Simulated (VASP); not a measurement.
# Cd15Te16 (a cell with a defect) in VASP: a series of runs

The runs below take Cd15Te16 (a cell with a defect) through single point, with LDA, r2SCAN.

Program: VASP 6.6.1. These are calculated values, not measurements. Logs are shortened: lines on timing, memory, paths and dates and some standing lists are left out, and cuts for length are marked.

**1. The cell of the first run**

The cell holds a defect, 31 atoms: a = 11.356 Å, b = 11.356 Å, c = 11.356 Å, α = 109.47°, β = 109.47°, γ = 109.47°.

**2. Single point, LDA**

Input file INCAR:

```
SYSTEM = Cd15Te16
ALGO = Normal
EDIFF = 1E-6
ENCUT = 400
GGA_COMPAT = .FALSE.
ISIF = 2
ISMEAR = -1
LASPH = .TRUE.
LCHARG = .FALSE.
LREAL = Auto
LWAVE = .FALSE.
NBANDS = 159
NELECT = 278.0
NELM = 120
PREC = Accurate
SIGMA = 0.01
```

Input file KPOINTS:

```
Automatic mesh
0
Gamma
  1 1 1
  0.25 0.25 0.25
```

Input file POSCAR:

```
Cd15Te16
1.0
   -6.5562488700      6.5562488700     -6.5562488700
    6.5562488700      6.5562488700      6.5562488700
    6.5562488700     -6.5562488700     -6.5562488700
Cd Te
15 16
Direct
    0.2513117100      0.4847596900      0.2519972200
   -0.0023205400      0.2311709200      0.7447870500
   -0.0023964500      0.4949736800      0.4983042100
   -0.0023363800      0.7414243100      0.2344428200
    0.2337140300     -0.0050149700      0.7446951900
    0.2512464900      0.2486640500      0.4880645600
    0.2337368000      0.7414181300     -0.0016475600
    0.4976610300     -0.0049320700      0.4983431700
    0.4873683800      0.2486671500      0.2519631600
    0.4976383800      0.4949910900     -0.0017068900
    0.5079394100      0.7589996700      0.7622790700
    0.7440162100     -0.0050113300      0.2344128100
    0.7440562200      0.2311617700     -0.0016223100
    0.7615417500      0.5053273200      0.7622247300
    0.7615603900      0.7589981800      0.5086392000
   -0.0023399800     -0.0049503500      0.7727902200
   -0.0023781900      0.2429067800      0.4966404200
   -0.0023166800      0.4933468500      0.2462628700
   -0.0023643500      0.7694527900     -0.0016660400
    0.2455557500     -0.0049559800      0.4966383400
    0.2232289300      0.2206095600      0.2239284900
    0.2455891100      0.4933556400     -0.0016195100
    0.2480036000      0.7470913800      0.7504197900
    0.4959459600     -0.0049613400      0.2462375600
    0.4959262300      0.2429111100     -0.0016770300
    0.4993491200      0.4967711900      0.7479370000
    0.4993646000      0.7446808100      0.5000709000
    0.7721008500     -0.0049418200     -0.0016439000
    0.7497521900      0.2454460000      0.7504563100
    0.7472562200      0.4967742100      0.5000394100
    0.7497338800      0.7470997000      0.2487121900
```

Potentials or basis: VASP PAW LDA potentials, release 64 (Cd, Te).

The run is started by

```console
cat potpaw_LDA.64/Cd/POTCAR potpaw_LDA.64/Te/POTCAR > POTCAR
mpirun -np 1 vasp_std > vasp.out
```

OUTCAR:

```text
SYSTEM = Cd15Te16
   EDIFF = 1E-6
   ENCUT = 400
   ISIF = 2
   ISMEAR = -1
   LASPH = .TRUE.
   LREAL = Auto
   NELECT = 278.0
   NELM = 120
   PREC = Accurate

 ion  position               nearest neighbor table
   1  0.251  0.485  0.252-  21 2.80  27 2.86  22 2.89  18 2.89
   2  0.998  0.231  0.745-  16 2.80  17 2.86  22 2.89  29 2.89
   3  0.998  0.495  0.498-  17 2.86  18 2.86  30 2.86  23 2.86
   4  0.998  0.741  0.234-  19 2.80  18 2.86  20 2.89  31 2.89
   5  0.234  0.995  0.745-  16 2.80  20 2.86  23 2.89  25 2.89
   6  0.251  0.249  0.488-  21 2.80  26 2.86  17 2.89  20 2.89
   7  0.234  0.741  0.998-  19 2.80  22 2.86  24 2.89  23 2.89
   8  0.498  0.995  0.498-  24 2.86  29 2.86  20 2.86  27 2.86
   9  0.487  0.249  0.252-  21 2.80  30 2.86  25 2.89  24 2.89
  10  0.498  0.495  0.998-  25 2.86  26 2.86  22 2.86  31 2.86
  11  0.508  0.759  0.762-  28 2.80  23 2.86  27 2.89  26 2.89
  12  0.744  0.995  0.234-  28 2.80  24 2.86  31 2.89  17 2.89
  13  0.744  0.231  0.998-  28 2.80  25 2.86  18 2.89  29 2.89
  14  0.762  0.505  0.762-  19 2.80  29 2.86  30 2.89  26 2.89
  15  0.762  0.759  0.509-  16 2.80  31 2.86  27 2.89  30 2.89
  16  0.998  0.995  0.773-  15 2.80   5 2.80   2 2.80
  17  0.998  0.243  0.497-   3 2.86   2 2.86   6 2.89  12 2.89
  18  0.998  0.493  0.246-   3 2.86   4 2.86  13 2.89   1 2.89
  19  0.998  0.769  0.998-   7 2.80  14 2.80   4 2.80
  20  0.246  0.995  0.497-   8 2.86   5 2.86   4 2.89   6 2.89
  21  0.223  0.221  0.224-   1 2.80   9 2.80   6 2.80
  22  0.246  0.493  0.998-  10 2.86   7 2.86   2 2.89   1 2.89
  23  0.248  0.747  0.750-   3 2.86  11 2.86   5 2.89   7 2.89
  24  0.496  0.995  0.246-   8 2.86  12 2.86   7 2.89   9 2.89
  25  0.496  0.243  0.998-  10 2.86  13 2.86   9 2.89   5 2.89
  26  0.499  0.497  0.748-  10 2.86   6 2.86  14 2.89  11 2.89
  27  0.499  0.745  0.500-   8 2.86   1 2.86  15 2.89  11 2.89
  28  0.772  0.995  0.998-  11 2.80  12 2.80  13 2.80
  29  0.750  0.245  0.750-   8 2.86  14 2.86   2 2.89  13 2.89
  30  0.747  0.497  0.500-   3 2.86   9 2.86  14 2.89  15 2.89
  31  0.750  0.747  0.249-  10 2.86  15 2.86  12 2.89   4 2.89

  LATTYP: Found a body centered cubic cell.
 ALAT       =    13.1124977400

  Lattice vectors:

 A1 = (  -6.5562488700,   6.5562488700,  -6.5562488700)
 A2 = (   6.5562488700,   6.5562488700,   6.5562488700)
 A3 = (   6.5562488700,  -6.5562488700,  -6.5562488700)

Analysis of symmetry for initial positions (statically):
=====================================================================
 Subroutine PRICEL returns:
 Original cell was already a primitive cell.
[... 161 lines left out ...]
   NFREE  =      0    steps in history (QN), initial steepest desc. (CG)
   ISIF   =      2    stress and relaxation
   ISYM   =      2    0-nonsym 1-usesym 2-fastsym
   POTIM  = 0.5000    time-step for ionic-motion
   TEBEG  =    0.0;   TEEND  =   0.0 temperature during run
   PSTRESS=    0.0 pullay stress
   NELECT =     278.0000    total number of electrons
   NUPDOWN=      -1.0000    fix difference up-down
   EMIN   =  10.00;   EMAX   =-10.00  energy-range for DOS
   EFERMI =   0.00;   METHOD = LEGACY
   ISMEAR =    -1;   SIGMA  =   0.01  broadening in eV -4-tet -1-fermi 0-gaus
   EFERMI_NEDOS =   21; number of points for ismear=-14 and -15
   IALGO  =     38    algorithm
   IMIX   =      4    mixing-type and parameters
     AMIX     =   0.40;   BMIX     =  1.00
     AMIX_MAG =   1.60;   BMIX_MAG =  1.00
  volume/ion in A,a.u.               =      36.36       245.39
  Fermi-wavevector in a.u.,A,eV,Ry     =   1.026631  1.940051 14.340146  1.053971
  Thomas-Fermi vector in A             =   2.160534
   LORBIT       =      0    0 simple, 1 ext, 2 COOP (PROOUT), +10 PAW based schemes
   GGA     = CA    functional components
   LHFCALC =     F    Hartree Fock is set to
   AEXX    =    0.0000 exact exchange contribution
   IVDW    =     0    specifies the selected vdW correction
   LEPSILON=     F    determine dielectric tensor
   LRPA    =     F    only Hartree local field effects (RPA)
 non-spin polarized calculation
  energy-cutoff  :      400.00
  volume of cell :     1127.27
 maximum number of plane-waves:     20544
 NGX is ok and might be reduce to    80
   NGX = 37   NGY = 37   NGZ = 37

 number of electron     278.0000002 magnetization

 Free energy of the ion-electron system (eV)
  ---------------------------------------------------
  ext. energy  EPLUGINS =         0.00000000
  ---------------------------------------------------
  free energy    TOTEN  =       -87.69710099 eV

  energy without entropy =      -87.69710099  energy(sigma->0) =      -87.69710099

 E-fermi :   1.8338     XC(G=0):  -8.7245

 val. band max:        1.5567877818   @ k =   0.2500   0.2500   0.2500
 cond. band min:       3.4947960283   @ k =   0.2500   0.2500   0.2500
 fundamental gap:      1.9380082465
 Fermi energy:         1.8338359479

 k-point     1 :       0.2500    0.2500    0.2500
  band No.  band energies     occupation
      1      -9.0562      2.00000
      2      -9.0561      2.00000
      3      -9.0561      2.00000
      4      -8.9853      2.00000
      5      -8.8364      2.00000
      6      -8.8364      2.00000
[... 143 lines left out ...]
    150       4.5520      0.00000
    151       4.5520      0.00000
 [bands above 151 left out]

------------------------ aborting loop because EDIFF is reached ----------------------------------------

  FORCE on cell =-STRESS in cart. coord.  units (eV):
  Direction    XX          YY          ZZ          XY          YZ          ZX
  --------------------------------------------------------------------------------------
  -------------------------------------------------------------------------------------
  Total       -7.6420862     -7.6650205     -7.6175476     -0.0503954     -0.0069091     -0.0073808
  in kB      -10.8616606    -10.8942571    -10.8267840     -0.0716267     -0.0098199     -0.0104903
  external PRESSURE =     -10.8609006 kB  Pullay stress =       0.0000000 kB

 VOLUME and BASIS-vectors are now :
 -----------------------------------------------------------------------------
  energy-cutoff  :      400.00
  volume of cell :     1127.27
      direct lattice vectors                 reciprocal lattice vectors
    -6.556248870  6.556248870 -6.556248870     0.000000000  0.076263121 -0.076263121
     6.556248870  6.556248870  6.556248870     0.076263121  0.076263121  0.000000000
     6.556248870 -6.556248870 -6.556248870     0.076263121  0.000000000 -0.076263121

 POSITION                                       TOTAL-FORCE (eV/Angst)
 -----------------------------------------------------------------------------------
      3.18270      3.17371     -0.12161        -0.005694     -0.006410      0.021295
     -0.14241      3.17364     -9.90843         0.022677     -0.006007     -0.007925
     -0.02836      6.51870     -6.56237         0.001353      0.000491     -0.000333
     -0.14290      9.86483     -3.21703         0.023742      0.009569      0.009012
      9.87349      3.17325      0.10868         0.007722     -0.006597     -0.022354
      3.18294      0.07767     -3.21680        -0.005617     -0.020968      0.006623
[... 23 lines left out ...]
      1.63616      4.87779     -4.92061         0.007348      0.012495     -0.014605
      1.61335      8.18299     -1.64789        -0.022094      0.000479      0.013163
 -----------------------------------------------------------------------------------
    total drift:                               -0.045201     -0.048458      0.012737

  FREE ENERGIE OF THE ION-ELECTRON SYSTEM (eV)
  ---------------------------------------------------
  free  energy   TOTEN  =       -87.6971009937 eV

  energy  without entropy=      -87.6971009937  energy(sigma->0) =      -87.69710099
```

stdout:

```text
POSCAR found type information on POSCAR CdTe
 POSCAR found :  2 types and      31 ions
 scaLAPACK will be used
 LDA part: xc-table for (Slater(with rela. corr.)+CA(PZ))
 , standard interpolation
 POSCAR, INCAR and KPOINTS ok, starting setup
 FFT: planning ... GRIDC
 FFT: planning ... GRID_SOFT
 FFT: planning ... GRID
 WAVECAR not read
 entering main loop
 the old and the new charge density differ
 old charge density:   276.00000 new  278.00000
    0.203E+01
```

Wall time 7.3 min (1 thread of Oxide Virtual Turin-like, shared host); peak memory 0.69 GiB.

What came out:

* Free energy: -87.6971 eV
* Largest force: 0.264 eV/Å

Forces on the atoms (eV/Å):
```
Cd  -0.006 -0.006  0.021
Cd   0.023 -0.006 -0.008
Cd   0.001  0.000  0.000
Cd   0.024  0.010  0.009
Cd   0.008 -0.007 -0.022
Cd  -0.006 -0.021  0.007
Cd   0.009  0.024  0.008
Cd   0.001  0.000 -0.001
Cd  -0.021 -0.007  0.007
Cd   0.001  0.000  0.000
Cd  -0.022  0.007 -0.009
Cd  -0.006  0.008 -0.023
Cd  -0.006  0.022 -0.008
Cd   0.009  0.009  0.022
Cd   0.007 -0.021 -0.009
Te  -0.154  0.150  0.153
Te  -0.001  0.016  0.017
Te  -0.003 -0.019 -0.015
Te  -0.154 -0.152 -0.150
Te  -0.018  0.017  0.006
Te   0.149  0.149 -0.150
Te  -0.016 -0.002 -0.017
Te   0.006 -0.021  0.015
Te   0.016 -0.015  0.006
Te   0.015 -0.003  0.014
Te   0.009  0.001 -0.014
Te   0.017  0.016 -0.004
Te   0.147 -0.151  0.151
Te  -0.016 -0.014 -0.003
Te   0.007  0.012 -0.015
Te  -0.022  0.000  0.013
```

Caveat: the k points lie up to 0.68 Å⁻¹ apart; the cell carries a net charge on a neutralising background, which shifts energy and pressure; the cell is charged against a uniform background, so pressure and absolute levels hang on convention; spin-orbit coupling is left out, which moves the levels of the heavy elements.

**3. Single point, r2SCAN**

Input file POSCAR:

```
Cd15Te16
1.0
   -6.5562488700      6.5562488700     -6.5562488700
    6.5562488700      6.5562488700      6.5562488700
    6.5562488700     -6.5562488700     -6.5562488700
Cd Te
15 16
Direct
    0.0142343700      0.0106372000      0.0141429100
    0.0140412100      0.2641965000      0.7606173000
   -0.0036269600      0.5000786500      0.4858548800
   -0.0036111300      0.7361318000      0.2501433200
    0.2502068400      0.0003101600      0.7500835900
    0.2500044900      0.2466214100      0.4858858500
    0.2498332100      0.7360289300     -0.0036845800
    0.5035353000     -0.0104343900      0.5033847100
    0.4860216900      0.2467400800      0.2502194700
    0.4858618700      0.5001043500     -0.0037686800
    0.5036532100      0.7540080300      0.7396945500
    0.7500955700      0.0002795900      0.2501122400
    0.7604937300      0.2642146500      0.0140984200
    0.7499232500      0.5000552200      0.7499264700
    0.7395494000      0.7539362600      0.5036309300
   -0.0002953700      0.0018961000      0.7517834400
    0.0021889800      0.2523392900      0.5005536200
    0.0246882000      0.5001872500      0.2499956400
    0.0020502300      0.7505134900      0.0021701300
    0.2500513500     -0.0014859800      0.4978652200
    0.2500172100      0.2749431500      0.2500025600
    0.2500507500      0.5002130900      0.0246816400
    0.2499545500      0.7480463400      0.7482606600
    0.4978288100     -0.0015445200      0.2498985300
    0.5005017700      0.2523926700      0.0022656300
    0.4978665000      0.5002400000      0.7482161800
    0.4753366300      0.7254904000      0.4754086100
    0.7518733700      0.0019521700     -0.0002950600
    0.7516371700      0.2496505900      0.7516748800
    0.7483565200      0.5003100200      0.4979362700
    0.7482108600      0.7480336900      0.2499674300
```

Input file INCAR.step1:

```
SYSTEM = Cd15Te16
PREC = Accurate ; ENCUT = 440
ISMEAR = -1 ; SIGMA = 0.01
LREAL = Auto ; LASPH = .TRUE.
NELM = 120 ; NBANDS = 159
NELECT = 278.0 ; GGA = PE
ALGO = Normal ; EDIFF = 1E-5
LWAVE = .TRUE. ; LCHARG = .FALSE.
GGA_COMPAT = .FALSE.
```

Input file INCAR.step2:

```
SYSTEM = Cd15Te16
PREC = Accurate ; ENCUT = 440
EDIFF = 1E-6 ; ISMEAR = -1
SIGMA = 0.01 ; LREAL = Auto
LASPH = .TRUE. ; NELM = 120
ALGO = Normal ; ISIF = 2
LWAVE = .FALSE. ; LCHARG = .TRUE.
METAGGA = R2SCAN ; LMIXTAU = .TRUE.
LELF = .TRUE. ; LVHAR = .TRUE.
NBANDS = 159 ; NELECT = 278.0
ISTART = 1 ; GGA_COMPAT = .FALSE.
```

KPOINTS is that of step 2.

Potentials or basis: VASP PAW PBE potentials, release 64 (Cd, Te).

The run is started by

```console
cat potpaw_PBE.64/Cd/POTCAR potpaw_PBE.64/Te/POTCAR > POTCAR
cp INCAR.step1 INCAR
mpirun -np 1 vasp_std > vasp.out
cp INCAR.step2 INCAR
mpirun -np 1 vasp_std > vasp.out
```

Wall time 28 min (1 thread of Oxide Virtual Turin-like, shared host); peak memory 1.1 GiB.

The run converged. Its results:

* Free energy: -719.4070 eV
* Largest force: 0.136 eV/Å

Forces on the atoms (eV/Å):
```
Cd   0.012  0.011 -0.001
Cd   0.012  0.003 -0.011
Cd  -0.010  0.012  0.002
Cd  -0.012 -0.001 -0.011
Cd   0.000 -0.001  0.001
Cd  -0.001  0.011  0.011
Cd  -0.001 -0.010 -0.013
Cd  -0.010 -0.011 -0.002
Cd   0.010 -0.001  0.012
Cd   0.013 -0.011  0.001
Cd  -0.013  0.001  0.011
Cd   0.000 -0.001  0.000
Cd   0.002  0.013 -0.011
Cd   0.001  0.001 -0.001
Cd   0.001 -0.012  0.011
Te  -0.020  0.000  0.000
Te  -0.003 -0.021  0.003
Te   0.074 -0.079  0.074
Te  -0.002 -0.003  0.021
Te   0.022 -0.003 -0.003
Te  -0.079 -0.079 -0.078
Te  -0.078  0.073  0.075
Te   0.026  0.002  0.002
Te  -0.003  0.023 -0.004
Te  -0.021 -0.002  0.002
Te  -0.001  0.002 -0.019
Te   0.074  0.076 -0.076
Te   0.002 -0.018  0.000
Te   0.002  0.002  0.024
Te   0.002 -0.002 -0.021
Te   0.000  0.026  0.001
```

Levels at points of the mesh, in eV from the Fermi level:
```
           k point  band 137  band 138  band 139  band 140  band 141  band 142
(0.25, 0.25, 0.25)     -0.28     -0.28     -0.28      2.20      2.20      2.20
```

Caveat: the k points lie up to 0.68 Å⁻¹ apart; the cell carries a net charge on a neutralising background, which shifts energy and pressure; the cell is charged against a uniform background, so pressure and absolute levels hang on convention; the PAW data sets were made with another functional, which shifts forces and pressure a little; spin-orbit coupling is left out, which moves the levels of the heavy elements.
